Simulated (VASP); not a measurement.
Set up this calculation in VASP 6.6.1, as the native input.

```yaml
Task: single point
Functional: PBEsol
Potentials_or_basis: VASP PAW PBE potentials, release 64 (Sr_sv)
Cutoff: 520 eV
k_mesh: 7 × 7 × 10
Occupations: fermi-dirac, width 0.05 eV
Spin: no spin polarisation
Dipole_correction: no
Further_INCAR_settings: ALGO = Normal; EDIFF = 1e-06; NBANDS = 22
```

The structure of Sr lies in POSCAR:

```
Sr
1.0
    5.3454948290      0.0000000000      0.0000000000
   -2.6727474145      4.6293343177      0.0000000000
    0.0000000000      0.0000000000      3.1363643476
Sr
3
Direct
    0.0000000000      0.0000000000      0.0000000000
    0.3333333333      0.6666666667      0.5000000000
    0.6666666667      0.3333333333      0.5000000000
```

This isn't the form of Sr at room conditions, which is fcc.

The input as run:

INCAR

```
  PREC = Accurate
  ENCUT = 520
  EDIFF = 1E-6
  ISMEAR = -1
  SIGMA = 0.05
  LREAL = False
  LASPH = True
  NELM = 60
  ALGO = Normal
  ISIF = 2
  LWAVE = False
  LCHARG = True
  GGA = PS
  LELF = True
  LVHAR = True
  NBANDS = 22
```

KPOINTS

```
Automatic mesh
0
Gamma
  7 7 10
```

Potentials or basis: VASP PAW PBE potentials, release 64 (Sr_sv).

The run is started by

```bash
$ cat potpaw_PBE.64/Sr_sv/POTCAR > POTCAR
$ mpirun -np 1 vasp_std > vasp.out
```

Results of the run:

```
Pressure               : 23.3 GPa
Band gap on the k mesh : zero (bands 15 and 16 overlap by 1.69 eV)
```

Caveat: the cell stands under pressure; the PAW data sets were made with another functional, which shifts forces and pressure a little.

It took 51 s on 1 thread of Intel Xeon 8481C, with other jobs on the host, peak memory 0.22 GiB.
